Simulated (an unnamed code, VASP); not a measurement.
**One calculation of Zn, two programs**

```
Zn
1.0
     3.37303    0.00000    0.00000
    -1.68652    2.92113    0.00000
     0.00000    0.00000   11.01622
Zn
8
Direct
  0.00000 0.00000 0.09375
  0.00000 0.00000 0.59375
  0.00000 0.00000 0.40625
  0.00000 0.00000 0.90625
  0.33333 0.66667 0.15625
  0.66667 0.33333 0.65625
  0.33333 0.66667 0.34375
  0.66667 0.33333 0.84375
```

Alike in both runs: task relaxation of cell and atoms; functional PBE; k mesh 6 × 6 × 2; occupations gaussian, width 0.1 eV; no spin polarisation.

|  | VASP | unnamed code |
| --- | --- | --- |
| version | VASP 6.6.1 | unnamed code |
| potentials or method | VASP PAW PBE potentials, release 64 (Zn), cutoff 600 eV | scalar-relativistic, plane waves, PAW |
| valence electrons in the cell | 96 | 96 |

```csv
,VASP,unnamed code,unnamed code less VASP
"gap on the k mesh at the Fermi level, each at its own relaxed structure (eV)",none,none,-
relaxed volume (Å³/atom),19.91,19.92,+0.015
relaxed length of the cell vector where the two differ most in proportion (Å),9.988,9.974,-0.0135
```

A gap of «none» marks a metal or a gap that the smearing closes.

Noted on VASP's run: the volume moved by over 15 %.
